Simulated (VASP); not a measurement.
Input of a VASP 6.6.1 run:

Contents of INCAR:

```
ALGO = Normal ; DIPOL = 0.5 0.5 0.500
EDIFF = 1E-6 ; ENCUT = 520
GGA_COMPAT = False ; IDIPOL = 3
ISIF = 2 ; ISMEAR = -1
LASPH = True ; LCHARG = True
LDIPOL = True ; LELF = True
LREAL = False ; LVACPOTAV = True
LVHAR = True ; LWAVE = False
NBANDS = 16 ; NELM = 120
NELMDL = -8 ; PREC = Accurate
SIGMA = 0.1
```

The input KPOINTS:

```
k-points
0
Gamma
  4 4 1
```

File POSCAR:

```
MgTe
1.0
    4.2036013217      0.0000000000      0.0000000000
    2.1018006609      3.6404255320      0.0000000000
    0.0000000000      0.0000000000     15.1483391602
Mg Te
2 2
Direct
    0.0000000000      0.0000000000      0.3300691876
    0.6666666667      0.6666666667      0.5566436041
    0.3333333333      0.3333333333      0.4433563959
    0.0000000000      0.0000000000      0.6699308124
```

Potentials or basis: VASP PAW LDA potentials, release 64 (Mg, Te).

Run with:

```bash
$ cat potpaw_LDA.64/Mg/POTCAR potpaw_LDA.64/Te/POTCAR > POTCAR
$ mpirun -np 1 vasp_std > vasp.out
```

(1) What does it give for the band gap on the k mesh?

(2) What does it give for the largest force?

## Answers

(1) zero (band 8 reaches 0.10 eV, above the bottom of band 9 at -0.30 eV).

(2) 0.999 eV/Å.

Caveat: the k points lie up to 0.43 Å⁻¹ apart; spin-orbit coupling is left out, which moves the levels of the heavy elements.

The LDA single point behind this (4 atoms in its input) took 19 s (wall time) on one MPI rank of AMD EPYC 9R14 (Zen 4). The host was shared with other jobs.
